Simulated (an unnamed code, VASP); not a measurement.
## Two plane-wave programs on CaMg

INCAR

```
SYSTEM = CaMg
ALGO     = Normal         ! electronic algorithm
EDIFF    = 1E-7           ! SCF threshold, eV
ENCUT    = 520            ! plane-wave cutoff, eV
ISIF     = 2              ! what is computed and relaxed
ISMEAR   = 0              ! smearing method
LASPH    = .TRUE.         ! aspherical terms in the spheres
LCHARG   = .TRUE.         ! write CHGCAR
LELF     = .TRUE.         ! ELF
LREAL    = .FALSE.        ! projectors in reciprocal space
LVHAR    = .TRUE.       
LWAVE    = .FALSE.        ! write WAVECAR
NBANDS   = 13             ! bands
NELM     = 60             ! most SCF steps
PREC     = Accurate       ! precision mode
SIGMA    = 0.15           ! smearing width, eV
```

The input KPOINTS:

```
k-points
0
G
  14 14 14
  0 0 0
```

Contents of POSCAR:

```
CaMg
1.0
    3.9256689463      0.0000000000      0.0000000000
    0.0000000000      3.9256689463      0.0000000000
    0.0000000000      0.0000000000      3.9256689463
Ca Mg
1 1
Direct
    0.0000000000      0.0000000000      0.0000000000
    0.5000000000      0.5000000000      0.5000000000
```

Input for the unnamed code:

```yaml
crystal:
  lattice:
    - [3.9256689463, 0.0, 0.0]
    - [0.0, 3.9256689463, 0.0]
    - [0.0, 0.0, 3.9256689463]
  atoms:
    - { symbol: Ca, position: [0.0, 0.0, 0.0] }
    - { symbol: Mg, position: [0.5, 0.5, 0.5] }
basis:
  ecutwfc: 520.0
kpoints:
  mp_grid: { grid: [14, 14, 14] }
hamiltonian:
  xc: lda
scf:
  occupations: { method: gaussian, width: 0.15 }
output:
  forces: true
  stress: true
  eigenvalues: true
  write_density: true
  write_potential: true
  elf: true
  volumetric_format: npy
```

Alike in both runs: task single point; functional LDA; k mesh 14 × 14 × 14; occupations gaussian, width 0.15 eV; no spin polarisation.

```csv
,VASP,unnamed code
version,VASP 6.6.1,unnamed code
potentials or method,"VASP PAW LDA potentials, release 64 (Ca_sv, Mg)","scalar-relativistic, plane waves, PAW"
plane-wave cutoff (eV),520,520
valence electrons in the cell,12,20
```

```csv
,VASP,unnamed code,unnamed code less VASP
gap on the k mesh at the Fermi level (eV),none,none,-
pressure (GPa),-1.5,-1.3,+0.15
```

LDA's correlation is that of Perdew and Zunger in VASP and of Perdew and Wang (1992) in the unnamed code. A gap of «none» marks a metal or a gap that the smearing closes. VASP's potentials hold 12 valence electrons a cell and the unnamed code's 20, so a difference there can come from the potentials and not from the codes.

Run times:

|  | unnamed code | VASP |
| --- | --- | --- |
| wall time | 4.9 s | not given |
| run on | 1 thread | 1 core |
| processor | Intel Xeon Platinum 8488C (Sapphire Rapids) | Intel Xeon 6975P-C (Granite Rapids) |
| launch command | `dft run input.yaml --threads 1 --pin off --max-ram 2048MiB --backend cpu --events-out ev --progress --plain --runs-dir out` | `mpirun -np 1 vasp_std > vasp.out` |

Each run was timed once on a host shared with other jobs, which can slow it. A run may also have computed things that aren't shown. The unnamed code was a development build.
